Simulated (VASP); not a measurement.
# ZrB2 (Fddd) in VASP: single point with PBE

Aim: the single point of ZrB2 with PBE.

All numbers are computed with VASP 6.6.1; they aren't measurements. Logs are shortened: lines on timing, memory, paths and dates and some standing lists are left out, and cuts for length are marked.

## 1. The cell of the first run

It takes space group Fddd (No. 70, orthorhombic). The conventional cell has a = 4.986 Å, b = 6.599 Å, c = 8.677 Å, α = 90.00°, β = 90.00°, γ = 90.00°. Zr (site symmetry 222) has 10 B at 2.49 to 2.64 Å and 4 Zr at 3.00 Å within 3.3 Å. Within 2.2 Å of B (site symmetry 2) lie 1 B at 1.62 Å.

The cell was generated, and may not be a known phase.

## 2. Single point, PBE

INCAR

```
SYSTEM = ZrB2
ALGO = Normal
EDIFF = 1E-6
ENCUT = 500
GGA = PE
GGA_COMPAT = .False.
ISIF = 2
ISMEAR = 0
LASPH = .True.
LCHARG = .False.
LREAL = .False.
LWAVE = .False.
NBANDS = 27
NELM = 120
PREC = Accurate
SIGMA = 0.2
```

KPOINTS

```
k-points
0
Gamma
  4 4 4
  0 0 0
```

POSCAR

```
ZrB2
1.0
    0.0000000000      4.3387393273      3.2995869087
    2.4931176865      0.0000000000      3.2995869087
    2.4931176865      4.3387393273      0.0000000000
Zr B
2 4
Direct
    0.0000000000      0.0000000000      0.0000000000
    0.2500000000      0.2500000000      0.2500000000
    0.3771532676      0.3771532676      0.6228467324
    0.6228467324      0.6228467324      0.3771532676
    0.8728467324      0.8728467324      0.6271532676
    0.6271532676      0.6271532676      0.8728467324
```

Potentials or basis: VASP PAW PBE potentials, release 64 (Zr_sv, B).

The run is started by

```console
> cat potpaw_PBE.64/Zr_sv/POTCAR potpaw_PBE.64/B/POTCAR > POTCAR
> mpirun -np 1 vasp_std > vasp.out
```

OUTCAR:

```text
SYSTEM = ZrB2
   EDIFF = 1E-6
   ENCUT = 500
   GGA = PE
   ISIF = 2
   ISMEAR = 0
   LASPH = .True.
   LREAL = .False.
   NELM = 120
   PREC = Accurate

 ion  position               nearest neighbor table
   1  0.000  0.000  0.000-   3 2.49   4 2.49   4 2.62   4 2.62   3 2.62   3 2.62   6 2.64   5 2.64
                             5 2.64   6 2.64   2 3.00   2 3.00   2 3.00   2 3.00
   2  0.250  0.250  0.250-   5 2.49   6 2.49   5 2.62   5 2.62   6 2.62   6 2.62   4 2.64   3 2.64
                             3 2.64   4 2.64   1 3.00   1 3.00   1 3.00   1 3.00
   3  0.377  0.377  0.623-   4 1.62   1 2.49   1 2.62   1 2.62   2 2.64   2 2.64
   4  0.623  0.623  0.377-   3 1.62   1 2.49   1 2.62   1 2.62   2 2.64   2 2.64
   5  0.873  0.873  0.627-   6 1.62   2 2.49   2 2.62   2 2.62   1 2.64   1 2.64
   6  0.627  0.627  0.873-   5 1.62   2 2.49   2 2.62   2 2.62   1 2.64   1 2.64

  LATTYP: Found a face centered orthorhombic cell.
 ALAT       =     4.9862353730
 B/A-ratio  =     1.3234782002
 C/A-ratio  =     1.7402866101

  Lattice vectors:

 A1 = (   0.0000000000,   4.3387393273,   3.2995869087)
 A2 = (  -2.4931176865,   4.3387393273,   0.0000000000)
 A3 = (  -2.4931176865,   0.0000000000,   3.2995869087)

Analysis of symmetry for initial positions (statically):
=====================================================================
 Subroutine PRICEL returns:
 Original cell was already a primitive cell.

 Routine SETGRP: Setting up the symmetry group for a
 face centered orthorhombic supercell.

 Subroutine GETGRP returns: Found  8 space group operations
 (whereof  4 operations were pure point group operations)
 out of a pool of  8 trial point group operations.

The static configuration has the point symmetry D_2 .
 The point group associated with its full space group is D_2h.

Analysis of symmetry for dynamics (positions and initial velocities):
=====================================================================
 Subroutine PRICEL returns:
 Original cell was already a primitive cell.

 Routine SETGRP: Setting up the symmetry group for a
 face centered orthorhombic supercell.

 Subroutine GETGRP returns: Found  8 space group operations
 (whereof  4 operations were pure point group operations)
 out of a pool of  8 trial point group operations.

The dynamic configuration has the point symmetry D_2 .
 The point group associated with its full space group is D_2h.

 Subroutine INISYM returns: Found  8 space group operations
 (whereof  4 operations are pure point group operations),
 and found     1 'primitive' translations

----------------------------------------------------------------------------------------

                                     Primitive cell

  volume of cell :      71.3832

  direct lattice vectors                    reciprocal lattice vectors
     0.000000000  4.338739327  3.299586909    -0.200552105  0.115240848  0.151534120
     2.493117687  0.000000000  3.299586909     0.200552105 -0.115240848  0.151534120
     2.493117687  4.338739327  0.000000000     0.200552105  0.115240848 -0.151534120

  length of vectors
     5.450865318  4.135566414  5.004027853     0.276521590  0.276521590  0.276521590

  position of ions in fractional coordinates (direct lattice)
     0.000000000  0.000000000  0.000000000
     0.250000000  0.250000000  0.250000000
     0.377153268  0.377153268  0.622846732
     0.622846732  0.622846732  0.377153268
     0.872846732  0.872846732  0.627153268
     0.627153268  0.627153268  0.872846732

  ion indices of the primitive-cell ions
   primitive index   ion index
                 1           1
                 2           2
                 3           3
                 4           4
                 5           5
                 6           6

----------------------------------------------------------------------------------------

 KPOINTS: k-points

Automatic generation of k-mesh.
 Grid dimensions read from file:
 generate k-points for:    4    4    4

 Generating k-lattice:

  Cartesian coordinates                     Fractional coordinates (reciprocal lattice)
    -0.050138026  0.028810212  0.037883530     0.250000000  0.000000000 -0.000000000
     0.050138026 -0.028810212  0.037883530     0.000000000  0.250000000  0.000000000
     0.050138026  0.028810212 -0.037883530    -0.000000000  0.000000000  0.250000000

  Length of vectors
     0.069130397  0.069130397  0.069130397

  Shift w.r.t. Gamma in fractional coordinates (k-lattice)
     0.000000000  0.000000000  0.000000000

 Subroutine IBZKPT returns following result:
 ===========================================

 Found     18 irreducible k-points:

 Following reciprocal coordinates:
            Coordinates               Weight
  0.000000  0.000000  0.000000      1.000000
  0.250000  0.000000 -0.000000      8.000000
  0.500000  0.000000 -0.000000      4.000000
  0.250000  0.250000  0.000000      2.000000
  0.500000  0.250000 -0.000000      8.000000
 -0.250000  0.250000  0.000000      4.000000
[... 10 lines left out ...]
 -0.250000  0.250000  0.500000      2.000000
  0.000000  0.500000  0.500000      1.000000
   k-points           NKPTS =     18   k-points in BZ     NKDIM =     18   number of bands    NBANDS=     27
   number of dos      NEDOS =    301   number of ions     NIONS =      6
   total plane-waves  NPLWV =  43200
   dimension x,y,z NGX =    40 NGY =   30 NGZ =   36
   dimension x,y,z NGXF=    80 NGYF=   60 NGZF=   72
   ions per type =               2   4
   NGX,Y,Z   is equivalent  to a cutoff of  12.20, 12.06, 11.96 a.u.
   NGXF,Y,Z  is equivalent  to a cutoff of  24.40, 24.12, 23.92 a.u.
 SYSTEM =  ZrB2
   PREC   = accura    normal or accurate (medium, high low for compatibility)
   ISTART =      0    job   : 0-new  1-cont  2-samecut
   ICHARG =      2    charge: 1-file 2-atom 10-const
   ISPIN  =      1    spin polarized calculation?
   LNONCOLLINEAR =      F non collinear calculations
   LSORBIT =      F    spin-orbit coupling
   LASPH  =      T    aspherical Exc in radial PAW
   ENCUT  =  500.0 eV  36.75 Ry    6.06 a.u.   9.94  7.54  9.12*2*pi/ulx,y,z
   NELM   =    120;   NELMIN=  2; NELMDL= -5     # of ELM steps
   EDIFF  = 0.1E-05   stopping-criterion for ELM
   LREAL  =      F    real-space projection
   EDIFFG = 0.1E-04   stopping-criterion for IOM
   NSW    =      0    number of steps for IOM
   IBRION =     -1    ionic relax: 0-MD 1-quasi-New 2-CG
   NFREE  =      0    steps in history (QN), initial steepest desc. (CG)
   ISIF   =      2    stress and relaxation
   ISYM   =      2    0-nonsym 1-usesym 2-fastsym
   POTIM  = 0.5000    time-step for ionic-motion
   TEBEG  =    0.0;   TEEND  =   0.0 temperature during run
   PSTRESS=    0.0 pullay stress
   NELECT =      36.0000    total number of electrons
   NUPDOWN=      -1.0000    fix difference up-down
   EMIN   =  10.00;   EMAX   =-10.00  energy-range for DOS
   EFERMI =   0.00;   METHOD = LEGACY
   ISMEAR =     0;   SIGMA  =   0.20  broadening in eV -4-tet -1-fermi 0-gaus
   EFERMI_NEDOS =   21; number of points for ismear=-14 and -15
   IALGO  =     38    algorithm
   IMIX   =      4    mixing-type and parameters
     AMIX     =   0.40;   BMIX     =  1.00
     AMIX_MAG =   1.60;   BMIX_MAG =  1.00
  volume/ion in A,a.u.               =      11.90        80.29
  Fermi-wavevector in a.u.,A,eV,Ry     =   1.303098  2.462498 23.103564  1.698064
  Thomas-Fermi vector in A             =   2.434122
   LORBIT       =      0    0 simple, 1 ext, 2 COOP (PROOUT), +10 PAW based schemes
   GGA     = PE    functional components
   LHFCALC =     F    Hartree Fock is set to
   AEXX    =    0.0000 exact exchange contribution
   IVDW    =     0    specifies the selected vdW correction
   LEPSILON=     F    determine dielectric tensor
   LRPA    =     F    only Hartree local field effects (RPA)
 non-spin polarized calculation
 Gauss-broadening in eV      SIGMA  =   0.20
  energy-cutoff  :      500.00
  volume of cell :       71.38
 maximum number of plane-waves:      1832
   NGX = 19   NGY = 15   NGZ = 19

 number of electron      36.0000000 magnetization

 Free energy of the ion-electron system (eV)
  ---------------------------------------------------
  ext. energy  EPLUGINS =         0.00000000
  ---------------------------------------------------
  free energy    TOTEN  =       -42.81710379 eV

  energy without entropy =      -42.78167976  energy(sigma->0) =      -42.79939178

 E-fermi :   8.3462     XC(G=0): -11.7444

 val. band max:        8.2647189331   @ k =   0.5000   0.2500   0.2500
 cond. band min:       8.3801169802   @ k =  -0.2500  -0.0000   0.2500
 fundamental gap:      0.1153980470
 Fermi energy:         8.3461760720

 k-point     1 :       0.0000    0.0000    0.0000
  band No.  band energies     occupation
      1     -40.1491      2.00000
      2     -39.9398      2.00000
      3     -18.6152      2.00000
      4     -18.3469      2.00000
      5     -18.2218      2.00000
      6     -18.0860      2.00000
[... 19 lines left out ...]
     26      13.6693      0.00000
     27      13.8957      0.00000

 k-point     2 :       0.2500    0.0000   -0.0000
  band No.  band energies     occupation
      1     -40.1263      2.00000
      2     -39.9612      2.00000
      3     -18.5911      2.00000
      4     -18.3899      2.00000
      5     -18.2738      2.00000
      6     -18.0604      2.00000
[... 19 lines left out ...]
     26      13.7667      0.00000
     27      14.3316      0.00000

 k-point     3 :       0.5000    0.0000   -0.0000
  band No.  band energies     occupation
      1     -40.0950      2.00000
      2     -39.9911      2.00000
      3     -18.5727      2.00000
      4     -18.4379      2.00000
      5     -18.3283      2.00000
      6     -17.9750      2.00000
[... 414 lines left out ...]
      1     -40.0433      2.00000
      2     -40.0433      2.00000
      3     -18.5329      2.00000
      4     -18.5329      2.00000
      5     -18.1742      2.00000
      6     -18.1742      2.00000
[... 19 lines left out ...]
     26      12.7382      0.00000
     27      13.5952      0.00000

 k-point    18 :       0.0000    0.5000    0.5000
  band No.  band energies     occupation
      1     -40.0412      2.00000
      2     -40.0412      2.00000
      3     -18.6266      2.00000
      4     -18.6266      2.00000
      5     -18.1902      2.00000
      6     -18.1902      2.00000
[... 19 lines left out ...]
     26      13.4363      0.00000
     27      13.6945      0.00000

------------------------ aborting loop because EDIFF is reached ----------------------------------------

  FORCE on cell =-STRESS in cart. coord.  units (eV):
  Direction    XX          YY          ZZ          XY          YZ          ZX
  --------------------------------------------------------------------------------------
  -------------------------------------------------------------------------------------
  Total        0.0515200      0.1500185      0.0316200      0.0000000      0.0000000      0.0000000
  in kB        1.1563522      3.3671264      0.7097024      0.0000000      0.0000000      0.0000000
  external PRESSURE =       1.7443937 kB  Pullay stress =       0.0000000 kB

 VOLUME and BASIS-vectors are now :
 -----------------------------------------------------------------------------
  energy-cutoff  :      500.00
  volume of cell :       71.38
      direct lattice vectors                 reciprocal lattice vectors
     0.000000000  4.338739327  3.299586909    -0.200552105  0.115240848  0.151534120
     2.493117687  0.000000000  3.299586909     0.200552105 -0.115240848  0.151534120
     2.493117687  4.338739327  0.000000000     0.200552105  0.115240848 -0.151534120

 POSITION                                       TOTAL-FORCE (eV/Angst)
 -----------------------------------------------------------------------------------
      0.00000      0.00000      0.00000        -0.000000     -0.000000     -0.000000
      1.24656      2.16937      1.64979         0.000000      0.000000      0.000000
      2.49312      4.33874      2.48890         0.000000      0.000000     -0.009434
      2.49312      4.33874      4.11027         0.000000      0.000000      0.009434
      3.73968      6.50811      5.76007        -0.000000     -0.000000      0.009434
      3.73968      6.50811      4.13869        -0.000000     -0.000000     -0.009434
 -----------------------------------------------------------------------------------
    total drift:                               -0.000000     -0.000000      0.000000

  FREE ENERGIE OF THE ION-ELECTRON SYSTEM (eV)
  ---------------------------------------------------
  free  energy   TOTEN  =       -42.8171037901 eV

  energy  without entropy=      -42.7816797605  energy(sigma->0) =      -42.79939178
```

Run time: 38 s. Hardware: 1 thread of Intel Xeon 8481C, shared host; peak memory 0.2 GiB.

Results:

```yaml
Free_energy: -42.8171 eV
Pressure: 0.2 GPa
Largest_force: 0.009 eV/Å
Band_gap_on_the_k_mesh: zero (bands 18 and 19 overlap by 1.82 eV)
```

Forces on the atoms (eV/Å):
```
Zr   0.000  0.000  0.000
Zr   0.000  0.000  0.000
B    0.000  0.000 -0.009
B    0.000  0.000  0.009
B    0.000  0.000  0.009
B    0.000  0.000 -0.009
```

Stress tensor (GPa, compression positive):
```
0.12 0.00 0.00
0.00 0.34 0.00
0.00 0.00 0.07
```

Caveat: the k points lie up to 0.43 Å⁻¹ apart, too coarse for converged energies and pressures of a metal.

The gap in the log of VASP goes by the Fermi energy; the results here count the filled bands.